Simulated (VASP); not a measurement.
# Co (R-3m) in VASP: relaxation of cell and atoms with PBE

Aim: the relaxation of cell and atoms of Co with PBE.

Program: VASP 6.6.1. These are calculated values, not measurements. Logs are shortened: lines on timing, memory, paths and dates and some standing lists are left out, and cuts for length are marked.

### Step 1. The cell of the first run

It takes space group R-3m (No. 166, trigonal). The conventional cell has a = 2.422 Å, b = 2.422 Å, c = 12.670 Å, α = 90.00°, β = 90.00°, γ = 120.00°. Co (site symmetry 3m) has 10 Co at 2.25 to 2.42 Å within 3.0 Å.

### Step 2. Relaxation of cell and atoms, PBE

Input file INCAR:

```
ALGO = Fast
EDIFF = 1E-6
EDIFFG = -0.01
ENCUT = 600
GGA = PE
IBRION = 2
ISIF = 3
ISMEAR = 0
LASPH = True
LCHARG = False
LREAL = False
LWAVE = False
NELM = 80
NSW = 100
PREC = Accurate
SIGMA = 0.1
```

Input file KPOINTS:

```
k-points
0
Gamma
  27 27 27
```

Input file POSCAR:

```
Co
1.0
    1.2110041826      0.6991735908      4.2234932883
   -1.2110041826      0.6991735908      4.2234932883
    0.0000000000     -1.3983471817      4.2234932883
Co
2
Direct
    0.0888241552      0.0888241552      0.0888241552
    0.9111758448      0.9111758448      0.9111758448
```

Potentials or basis: VASP PAW PBE potentials, release 64 (Co).

Started as:

```console
cat potpaw_PBE.64/Co/POTCAR > POTCAR
mpirun -np 1 vasp_std > vasp.out
```

OUTCAR:

```text
EDIFF = 1E-6
   EDIFFG = -0.01
   ENCUT = 600
   GGA = PE
   IBRION = 2
   ISIF = 3
   ISMEAR = 0
   LASPH = True
   LREAL = False
   NELM = 80
   NSW = 100
   PREC = Accurate

 ion  position               nearest neighbor table
   1  0.089  0.089  0.089-   2 2.25   2 2.42   2 2.42   2 2.42
   2  0.911  0.911  0.911-   1 2.25   1 2.42   1 2.42   1 2.42

  LATTYP: Found a trigonal (rhomboedric) cell.
 ALAT       =     4.4489628451
 COS(alpha) =     0.8518151775

  Lattice vectors:

 A1 = (   1.2110041826,   0.6991735908,   4.2234932883)
 A2 = (  -1.2110041826,   0.6991735908,   4.2234932883)
 A3 = (   0.0000000000,  -1.3983471817,   4.2234932883)

Analysis of symmetry for initial positions (statically):
=====================================================================
 Subroutine PRICEL returns:
 Original cell was already a primitive cell.

 Routine SETGRP: Setting up the symmetry group for a
 trigonal (rhombohedral) supercell.

 Subroutine GETGRP returns: Found 12 space group operations
 (whereof 12 operations were pure point group operations)
 out of a pool of 12 trial point group operations.

The static configuration has the point symmetry D_3d.

Analysis of symmetry for dynamics (positions and initial velocities):
=====================================================================
 Subroutine PRICEL returns:
 Original cell was already a primitive cell.

 Routine SETGRP: Setting up the symmetry group for a
 trigonal (rhombohedral) supercell.

 Subroutine GETGRP returns: Found 12 space group operations
 (whereof 12 operations were pure point group operations)
 out of a pool of 12 trial point group operations.

The dynamic configuration has the point symmetry D_3d.

 Subroutine INISYM returns: Found 12 space group operations
 (whereof 12 operations are pure point group operations),
 and found     1 'primitive' translations

----------------------------------------------------------------------------------------

                                     Primitive cell

  volume of cell :      21.4562

  direct lattice vectors                    reciprocal lattice vectors
     1.211004183  0.699173591  4.223493288     0.412880490  0.238376662  0.078923609
    -1.211004183  0.699173591  4.223493288    -0.412880490  0.238376662  0.078923609
     0.000000000 -1.398347182  4.223493288     0.000000000 -0.476753324  0.078923609

  length of vectors
     4.448962845  4.448962845  4.448962845     0.483241832  0.483241832  0.483241832

  position of ions in fractional coordinates (direct lattice)
     0.088824155  0.088824155  0.088824155
     0.911175845  0.911175845  0.911175845

  ion indices of the primitive-cell ions
   primitive index   ion index
                 1           1
                 2           2

----------------------------------------------------------------------------------------

 KPOINTS: k-points

Automatic generation of k-mesh.
 Grid dimensions read from file:
 generate k-points for:   27   27   27

 Generating k-lattice:

  Cartesian coordinates                     Fractional coordinates (reciprocal lattice)
     0.015291870  0.008828765  0.002923097     0.037037037 -0.000000000  0.000000000
    -0.015291870  0.008828765  0.002923097    -0.000000000  0.037037037  0.000000000
     0.000000000 -0.017657531  0.002923097     0.000000000  0.000000000  0.037037037

  Length of vectors
     0.017897846  0.017897846  0.017897846

  Shift w.r.t. Gamma in fractional coordinates (k-lattice)
     0.000000000  0.000000000  0.000000000

 Subroutine IBZKPT returns following result:
 ===========================================

 Found   1834 irreducible k-points:

 Following reciprocal coordinates:
            Coordinates               Weight
  0.000000  0.000000  0.000000      1.000000
  0.037037  0.000000  0.000000      6.000000
  0.074074  0.000000  0.000000      6.000000
  0.111111  0.000000  0.000000      6.000000
  0.148148  0.000000  0.000000      6.000000
  0.185185  0.000000  0.000000      6.000000
[... 16 lines left out ...]
  0.333333  0.037037  0.000000     12.000000
  0.370370  0.037037  0.000000     12.000000
 [... further k-points ...]
   k-points           NKPTS =   1834   k-points in BZ     NKDIM =   1834   number of bands    NBANDS=     13
   number of dos      NEDOS =    301   number of ions     NIONS =      2
   total plane-waves  NPLWV =  46656
   dimension x,y,z NGX =    36 NGY =   36 NGZ =   36
   dimension x,y,z NGXF=    72 NGYF=   72 NGZF=   72
   ions per type =               2
   NGX,Y,Z   is equivalent  to a cutoff of  13.45, 13.45, 13.45 a.u.
   NGXF,Y,Z  is equivalent  to a cutoff of  26.90, 26.90, 26.90 a.u.
 SYSTEM =  unknown system
   PREC   = accura    normal or accurate (medium, high low for compatibility)
   ISTART =      0    job   : 0-new  1-cont  2-samecut
   ICHARG =      2    charge: 1-file 2-atom 10-const
   ISPIN  =      1    spin polarized calculation?
   LNONCOLLINEAR =      F non collinear calculations
   LSORBIT =      F    spin-orbit coupling
   LASPH  =      T    aspherical Exc in radial PAW
   ENCUT  =  600.0 eV  44.10 Ry    6.64 a.u.   8.89  8.89  8.89*2*pi/ulx,y,z
   NELM   =     80;   NELMIN=  2; NELMDL= -5     # of ELM steps
   EDIFF  = 0.1E-05   stopping-criterion for ELM
   LREAL  =      F    real-space projection
   EDIFFG = -.1E-01   stopping-criterion for IOM
   NSW    =    100    number of steps for IOM
   IBRION =      2    ionic relax: 0-MD 1-quasi-New 2-CG
   NFREE  =      1    steps in history (QN), initial steepest desc. (CG)
   ISIF   =      3    stress and relaxation
   ISYM   =      2    0-nonsym 1-usesym 2-fastsym
   POTIM  = 0.5000    time-step for ionic-motion
   TEBEG  =    0.0;   TEEND  =   0.0 temperature during run
   PSTRESS=    0.0 pullay stress
   NELECT =      18.0000    total number of electrons
   NUPDOWN=      -1.0000    fix difference up-down
   EMIN   =  10.00;   EMAX   =-10.00  energy-range for DOS
   EFERMI =   0.00;   METHOD = LEGACY
   ISMEAR =     0;   SIGMA  =   0.10  broadening in eV -4-tet -1-fermi 0-gaus
   EFERMI_NEDOS =   21; number of points for ismear=-14 and -15
   IALGO  =     68    algorithm
   IMIX   =      4    mixing-type and parameters
     AMIX     =   0.40;   BMIX     =  1.00
     AMIX_MAG =   1.60;   BMIX_MAG =  1.00
  volume/ion in A,a.u.               =      10.73        72.40
  Fermi-wavevector in a.u.,A,eV,Ry     =   1.544002  2.917740 32.435488  2.383941
  Thomas-Fermi vector in A             =   2.649585
   LORBIT       =      0    0 simple, 1 ext, 2 COOP (PROOUT), +10 PAW based schemes
   GGA     = PE    functional components
   LHFCALC =     F    Hartree Fock is set to
   AEXX    =    0.0000 exact exchange contribution
   IVDW    =     0    specifies the selected vdW correction
   LEPSILON=     F    determine dielectric tensor
   LRPA    =     F    only Hartree local field effects (RPA)
 conjugate gradient relaxation of ions
 non-spin polarized calculation
 RMM-DIIS sequential band-by-band and
 Gauss-broadening in eV      SIGMA  =   0.10
  energy-cutoff  :      600.00
  volume of cell :       21.46
 maximum number of plane-waves:       731
   NGX = 17   NGY = 17   NGZ = 17

--------------------------------------- Ionic step        1  -------------------------------------------

 number of electron      17.9999999 magnetization

 Free energy of the ion-electron system (eV)
  ---------------------------------------------------
  ext. energy  EPLUGINS =         0.00000000
  ---------------------------------------------------
  free energy    TOTEN  =       -13.28714835 eV

  energy without entropy =      -13.26789927  energy(sigma->0) =      -13.27752381

------------------------ aborting loop because EDIFF is reached ----------------------------------------

  FORCE on cell =-STRESS in cart. coord.  units (eV):
  Direction    XX          YY          ZZ          XY          YZ          ZX
  --------------------------------------------------------------------------------------
  -------------------------------------------------------------------------------------
  Total       -0.1330803     -0.1330803     -0.1593395      0.0000000      0.0000000      0.0000000
  in kB       -9.9373547     -9.9373547    -11.8981715      0.0000000      0.0000000      0.0000000
  external PRESSURE =     -10.5909603 kB  Pullay stress =       0.0000000 kB

 VOLUME and BASIS-vectors are now :
 -----------------------------------------------------------------------------
  energy-cutoff  :      600.00
  volume of cell :       21.46
      direct lattice vectors                 reciprocal lattice vectors
     1.211004183  0.699173591  4.223493288     0.412880490  0.238376662  0.078923609
    -1.211004183  0.699173591  4.223493288    -0.412880490  0.238376662  0.078923609
     0.000000000 -1.398347182  4.223493288     0.000000000 -0.476753324  0.078923609
[... 145 lines left out ...]
 POSITION                                       TOTAL-FORCE (eV/Angst)
 -----------------------------------------------------------------------------------
      0.00000     -0.00000      1.12280        -0.000000      0.000000     -0.031704
      0.00000     -0.00000     11.52644         0.000000     -0.000000      0.031704
 -----------------------------------------------------------------------------------
    total drift:                                0.000000     -0.000000      0.000000

  FREE ENERGIE OF THE ION-ELECTRON SYSTEM (eV)
  ---------------------------------------------------
  free  energy   TOTEN  =       -13.2874804821 eV

  energy  without entropy=      -13.2683649595  energy(sigma->0) =      -13.27792272

--------------------------------------- Ionic step        6  -------------------------------------------

 number of electron      17.9999998 magnetization

 Free energy of the ion-electron system (eV)
  ---------------------------------------------------
  ext. energy  EPLUGINS =         0.00000000
  ---------------------------------------------------
  free energy    TOTEN  =       -13.28753061 eV

  energy without entropy =      -13.26842447  energy(sigma->0) =      -13.27797754

 E-fermi :  10.2927     XC(G=0): -13.4742

 val. band max:       10.2921473242   @ k =   0.3333   0.0370   0.0000
 cond. band min:      10.2927494974   @ k =  -0.4444  -0.4815   0.1852
 fundamental gap:      0.0006021732
 Fermi energy:        10.2927373805

 k-point     1 :       0.0000    0.0000    0.0000
  band No.  band energies     occupation
      1       1.4988      2.00000
      2       5.8956      2.00000
      3       7.4643      2.00000
      4       8.6563      2.00000
      5       8.6563      2.00000
      6       8.6762      2.00000
      7       8.6762      2.00000
      8       9.7343      2.00000
      9      10.0701      1.99836
     10      10.0701      1.99836
     11      10.1344      1.97485
     12      10.1344      1.97485
     13      16.4481      0.00000

 k-point     2 :       0.0370    0.0000    0.0000
  band No.  band energies     occupation
      1       1.5518      2.00000
      2       5.9346      2.00000
      3       7.4766      2.00000
      4       8.6263      2.00000
      5       8.6550      2.00000
      6       8.6791      2.00000
      7       8.6998      2.00000
      8       9.3534      2.00000
      9      10.0532      1.99929
     10      10.1120      1.98939
     11      10.1434      1.96532
[... 339 lines left out ...]
 k-point    24 :       0.3704    0.0370    0.0000
  band No.  band energies     occupation
      1       5.1419      2.00000
      2       6.2002      2.00000
      3       6.9211      2.00000
      4       7.8233      2.00000
      5       8.2394      2.00000
      6       9.3972      2.00000
      7       9.5926      2.00000
      8       9.8139      2.00000
      9      10.0812      1.99723
     10      10.4586      0.01898
     11      10.6538      0.00000
     12      14.7643      0.00000
     13      19.0207      0.00000

 [... further k-points ...]

------------------------ aborting loop because EDIFF is reached ----------------------------------------

  FORCE on cell =-STRESS in cart. coord.  units (eV):
  Direction    XX          YY          ZZ          XY          YZ          ZX
  --------------------------------------------------------------------------------------
  -------------------------------------------------------------------------------------
  Total        0.0073524      0.0073524      0.0163061     -0.0000000     -0.0000000      0.0000000
  in kB        0.5514219      0.5514219      1.2229470     -0.0000000     -0.0000000      0.0000000
  external PRESSURE =       0.7752636 kB  Pullay stress =       0.0000000 kB

 VOLUME and BASIS-vectors are now :
 -----------------------------------------------------------------------------
  energy-cutoff  :      600.00
  volume of cell :       21.36
      direct lattice vectors                 reciprocal lattice vectors
     1.209410313  0.698253370  4.216147946     0.413424621  0.238690816  0.079061109
    -1.209410313  0.698253370  4.216147946    -0.413424621  0.238690816  0.079061109
     0.000000000 -1.396506740  4.216147946     0.000000000 -0.477381632  0.079061109

 POSITION                                       TOTAL-FORCE (eV/Angst)
 -----------------------------------------------------------------------------------
      0.00000     -0.00000      1.12129        -0.000000      0.000000     -0.003168
      0.00000     -0.00000     11.52715         0.000000     -0.000000      0.003168
 -----------------------------------------------------------------------------------
    total drift:                               -0.000000     -0.000000      0.000000

  FREE ENERGIE OF THE ION-ELECTRON SYSTEM (eV)
  ---------------------------------------------------
  free  energy   TOTEN  =       -13.2875306061 eV

  energy  without entropy=      -13.2684244738  energy(sigma->0) =      -13.27797754

 reached required accuracy - stopping structural energy minimisation
```

Run time: 1.7 h. Hardware: 1 thread of Oxide Virtual Turin-like, shared host; peak memory 0.7 GiB.

What came out:

* Free energy: -13.2875 eV
* Relaxed volume: 10.68 Å³/atom
* Relaxed cell: a = 4.441 Å, b = 4.441 Å, c = 4.441 Å, α = 31.60°, β = 31.60°, γ = 31.60°
* Space group after relaxing (to 0.1 Å): R-3m (No. 166)
* Energy gained by relaxing: 0.2 meV/atom
* Ionic steps: 6
* Pressure after relaxing: 0.1 GPa
* Largest force after relaxing: 0.003 eV/Å
* Band gap on the k mesh: zero (bands 9 and 10 overlap by 1.38 eV)

Forces in eV/Å, atoms in the order of the input:
```
Co   0.000  0.000 -0.003
Co   0.000  0.000  0.003
```

The path:
```csv
step,energy change (eV),largest force (eV/Å),pressure (GPa),volume (Å³)
1,0.0000,0.0362,-1.06,21.46
2,0.0002,0.0233,1.25,21.24
3,-0.0003,0.0327,0.04,21.36
4,-0.0003,0.0307,0.14,21.36
5,-0.0003,0.0317,0.07,21.36
6,-0.0004,0.0032,0.08,21.36
```

Final structure:
```
Co
1.0
     1.20941    0.69825    4.21615
    -1.20941    0.69825    4.21615
     0.00000   -1.39651    4.21615
Co
2
Direct
  0.08865 0.08865 0.08865
  0.91135 0.91135 0.91135
```

Levels at points of the mesh, in eV from the Fermi level:
```
           k point  band 6  band 7  band 8  band 9  band 10  band 11  band 12  band 13
(0.00, 0.00, 0.00)   -1.62   -1.62   -0.56   -0.22    -0.22    -0.16    -0.16     6.16
```

Caveat: the run has no spin polarisation. Spin polarisation is off, so any magnetic state and its effect on volume and gap are missing.
